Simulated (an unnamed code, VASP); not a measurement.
One calculation of CO2, two programs

```
C O
1.0
     8.58892    0.00000    0.00000
     0.00000    8.58892    0.00000
     0.00000    0.00000    8.58892
C O
12 24
Direct
  0.64591 0.81458 0.22577
  0.32974 0.30430 0.58963
  0.00418 0.78360 0.89889
  0.38362 0.03705 0.91966
  0.91565 0.14108 0.29796
  0.32518 0.59002 0.17382
  0.69360 0.42246 0.56155
  0.96417 0.42595 0.04825
  0.07050 0.66022 0.46388
  0.00170 0.15800 0.73017
  0.72995 0.89780 0.61098
  0.41058 0.68049 0.73236
  0.53858 0.86713 0.16232
  0.75150 0.76183 0.29184
  0.27662 0.33901 0.70936
  0.38338 0.26939 0.47093
  0.92955 0.86595 0.97546
  0.07823 0.70129 0.82111
  0.27634 0.03069 0.00140
  0.49015 0.04320 0.83595
  0.01676 0.15678 0.38607
  0.81425 0.12609 0.20972
  0.43925 0.52282 0.19980
  0.21083 0.65826 0.14928
  0.62327 0.42708 0.67700
  0.76335 0.41865 0.44604
  0.06849 0.34151 0.06545
  0.86001 0.51035 0.03215
  0.04125 0.79180 0.47083
  0.10026 0.52844 0.45665
  0.07869 0.04852 0.71112
  0.92329 0.26634 0.74890
  0.73653 0.77733 0.67204
  0.72259 0.01827 0.55029
  0.43172 0.67687 0.86546
  0.39013 0.68629 0.59865
```

Alike in both runs: functional r2SCAN; dispersion D3(BJ); k mesh 1 × 1 × 1; occupations fermi-dirac, width 0.02 eV; no spin polarisation.

The unnamed code relaxed the structure, and its values are those at the end. VASP's run is a single point on that final structure, the one shown.

|  | VASP | unnamed code |
| --- | --- | --- |
| version | VASP 6.6.1 | unnamed code |
| potentials or method | VASP PAW PBE potentials, release 64 (C_h, O_h) | scalar-relativistic, plane waves, PAW |
| plane-wave cutoff (eV) | 1100 | 500 |
| valence electrons in the cell | 192 | 192 |

|  | VASP | unnamed code | unnamed code less VASP |
| --- | --- | --- | --- |
| gap on the k mesh at the Fermi level (eV) | 7.35 | 7.34 | -0.011 |
| rms of the force components (eV/Å) | 0.066 | 0.035 | -0.0309 |

VASP's potentials were made for PBE, not for r2SCAN. The unnamed code's warnings: dispersion damping borrowed, xc potential rough in thin density.

The k mesh is coarse, so the values compare programs but aren't converged.

Cost of the runs:

|  | unnamed code | VASP |
| --- | --- | --- |
| wall time | 299 s | not given |
| run on | 2 threads | 1 core |
| processor | Arm Neoverse V1 | Intel Xeon 6975P-C (Granite Rapids) |
| launch command | `dft run input.yaml --threads 2 --pin off --max-ram 5120MiB --backend cpu --events-out ev --progress --plain --runs-dir out` | `mpirun -np 1 vasp_gam > vasp.out` |

Each time is that of a single run on a host shared with other jobs, which can slow it. The unnamed code's time covers its whole relaxation, of 15 steps. The unnamed code was a development build.
